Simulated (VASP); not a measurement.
Write the native input for VASP 6.6.1 that does the following.

```yaml
Task: single point
Functional: PBE
Potentials_or_basis: VASP PAW PBE potentials, release 64 (Pt, S)
Cutoff: 500 eV
k_mesh: 8 × 8 × 6
Occupations: gaussian, width 0.05 eV
Spin: no spin polarisation
Dipole_correction: no
Further_INCAR_settings: ALGO = Normal; EDIFF = 1e-06; NBANDS = 18
```

The structure of PtS2 lies in POSCAR:

```
PtS2
1.0
    3.5817316512      0.0000000001      0.0000000000
   -1.7908658257      3.1018705994      0.0000000000
    0.0000000000      0.0000000000      4.9309688732
Pt S
1 2
Direct
    0.0000000000      0.0000000000      0.0000000000
    0.3333333333      0.6666666667      0.2458755320
    0.6666666667      0.3333333333      0.7541244680
```

One way to write it, as run:

INCAR

```
SYSTEM = PtS2
PREC = Accurate ; ENCUT = 500
EDIFF = 1E-6 ; ISMEAR = 0
SIGMA = 0.05 ; LREAL = .FALSE.
LASPH = .TRUE. ; NELM = 120
ALGO = Normal ; ISIF = 2
LWAVE = .FALSE. ; LCHARG = .FALSE.
GGA = PE ; NBANDS = 18
GGA_COMPAT = .FALSE.
```

KPOINTS

```
regular mesh
0
G
  8 8 6
  0 0 0
```

Potentials or basis: VASP PAW PBE potentials, release 64 (Pt, S).

Command:

```bash
$ cat potpaw_PBE.64/Pt/POTCAR potpaw_PBE.64/S/POTCAR > POTCAR
$ mpirun -np 1 vasp_std > vasp.out
```

Results of the run:

```
Pressure               : 2.2 GPa
Largest force          : 0.036 eV/Å
Band gap on the k mesh : 0.51 eV (least direct gap 0.93 eV)
```

Caveat: spin-orbit coupling is left out, which moves the levels of the heavy elements.

Run time: 43 s on 1 thread of Intel Xeon 8481C (shared host), peak memory 0.2 GiB.
